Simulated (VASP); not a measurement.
LiCl:

```
CELL_PARAMETERS angstrom
0.00000 2.54212 2.54212
2.54212 0.00000 2.54212
2.54212 2.54212 0.00000
ATOMIC_POSITIONS crystal
Li 0.00000 0.00000 0.00000
Cl 0.50000 0.50000 0.50000
```

```yaml
Program: VASP 6.6.1
Task: relaxation of cell and atoms
Functional: LDA
Potentials_or_basis: VASP PAW LDA potentials, release 64 (Li_sv, Cl)
Cutoff: 750 eV
k_mesh: 8 × 8 × 8
Occupations: gaussian, width 0.02 eV
Spin: no spin polarisation
```

At the start: pressure -2.6 GPa; volume 16.43 Å³/atom.

How do energy, volume and symmetry change on relaxing?

Over 4 steps the energy falls by 9.9 meV/atom and the volume is 15.27 Å³/atom (-7.0 %); space group Fm-3m (No. 225, to 0.1 Å) before and after.

The path:
```
step  energy change (eV)  largest force (eV/Å)  pressure (GPa)  volume (Å³)
   1              0.0000                0.0000           -2.57        32.86
   2             -0.0152                0.0000           -1.32        31.62
   3             -0.0198                0.0000           -0.10        30.62
   4             -0.0198                0.0000            0.01        30.54
```

Final structure:
```
CELL_PARAMETERS angstrom
0.00000 2.48098 2.48098
2.48098 0.00000 2.48098
2.48098 2.48098 0.00000
ATOMIC_POSITIONS crystal
Li 0.00000 0.00000 0.00000
Cl 0.50000 0.50000 0.50000
```

Timing: the LDA cell relaxation behind this (2 atoms in its input) took 29 s of wall time on one MPI rank of Intel Xeon 8481C. The command was `mpirun -np 1 vasp_std > vasp.out`. The host was shared with other jobs, which can slow a run.
